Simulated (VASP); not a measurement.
Input of a VASP 6.6.1 run:

File INCAR:

```
  PREC = Accurate
  ENCUT = 500
  EDIFF = 1E-6
  ISMEAR = -1
  SIGMA = 0.1
  LREAL = False
  LASPH = True
  NELM = 120
  ALGO = Normal
  ISIF = 2
  LWAVE = False
  LCHARG = True
  GGA = B5
  ALDAX = 1.0
  AGGAX = 1.0
  AGGAC = 1.0
  ALDAC = 0.0
  IVDW = 12
  VDW_S6 = 1.0
  VDW_S8 = 2.6996
  VDW_A1 = 0.4298
  VDW_A2 = 4.2359
  LELF = True
  LVHAR = True
  NBANDS = 11
  GGA_COMPAT = False
```

KPOINTS

```
regular mesh
0
Gamma
  13 13 13
```

Contents of POSCAR:

```
Pt
1.0
   -1.5727936618      1.5727936618      1.5727936618
    1.5727936618     -1.5727936618      1.5727936618
    1.5727936618      1.5727936618     -1.5727936618
Pt
1
Direct
    0.0000000000      0.0000000000      0.0000000000
```

Potentials or basis: VASP PAW PBE potentials, release 64 (Pt).

The run is started by

```bash
$ cat potpaw_PBE.64/Pt/POTCAR > POTCAR
$ mpirun -np 1 vasp_std > vasp.out
```

Question: What does it give for the band gap on the k mesh?

Answer: Zero (bands 5 and 6 overlap by 2.14 eV).

Question: What does it give for the dispersion energy per atom?

Answer: -1.753 eV.

Question: What does it give for the pressure?

Answer: 1.4 GPa.

Caveat: the dispersion term is far too large for a dense solid, which distorts pressure and volume; the PAW data sets were made with another functional, which shifts forces and pressure a little; spin-orbit coupling is left out, which moves the levels of the heavy elements.

Cost: the BLYP+D3(BJ) single point behind this took 18 s on one MPI rank of AMD EPYC 7R13. The host was shared with other jobs.
